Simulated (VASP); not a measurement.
Input of a VASP 6.6.1 run:

Contents of INCAR:

```
SYSTEM = Cr
PREC = Accurate ; ENCUT = 520
EDIFF = 1E-6 ; ISMEAR = -1
SIGMA = 0.1 ; LREAL = .FALSE.
LASPH = .TRUE. ; NELM = 80
ALGO = Normal ; ISIF = 2
LWAVE = .FALSE. ; LCHARG = .TRUE.
GGA = PS ; LELF = .TRUE.
LVHAR = .TRUE. ; NBANDS = 32
```

The input KPOINTS:

```
regular mesh
0
G
  16 16 4
  0 0 0
```

Contents of POSCAR:

```
Cr
1.0
    2.4052787290      0.0000000000      0.0000000000
   -1.2026393645      2.0830324825      0.0000000000
    0.0000000000      0.0000000000      8.4331114195
Cr
4
Direct
    1.0000000000      0.0000000000      0.0000000000
    1.0000000000      0.0000000000      0.5000000000
    0.3333333333      0.6666666667      0.2500000000
    0.6666666667      0.3333333333      0.7500000000
```

Potentials or basis: VASP PAW PBE potentials, release 64 (Cr_pv).

Run with:

```bash
$ cat potpaw_PBE.64/Cr_pv/POTCAR > POTCAR
$ mpirun -np 1 vasp_std > vasp.out
```

Question: Predict the band gap on the k mesh.

Answer: Zero (band 24 reaches 12.98 eV, above the bottom of band 25 at 11.60 eV).

Question: Estimate the pressure.

Answer: 24.9 GPa.

Stress tensor (GPa, compression positive):
```
25.63  0.00  0.00
 0.00 25.63  0.00
 0.00  0.00 23.42
```

Caveat: the PAW data sets were made with another functional, which shifts forces and pressure a little; the run has no spin polarisation. Spin polarisation is off, so any magnetic state and its effect on volume and gap are missing.

Timing: the PBEsol single point behind this (4 atoms in its input) needed 2.4 min (wall time) on one MPI rank of Intel Xeon 6975P-C. The host was shared with other jobs, which can slow a run.
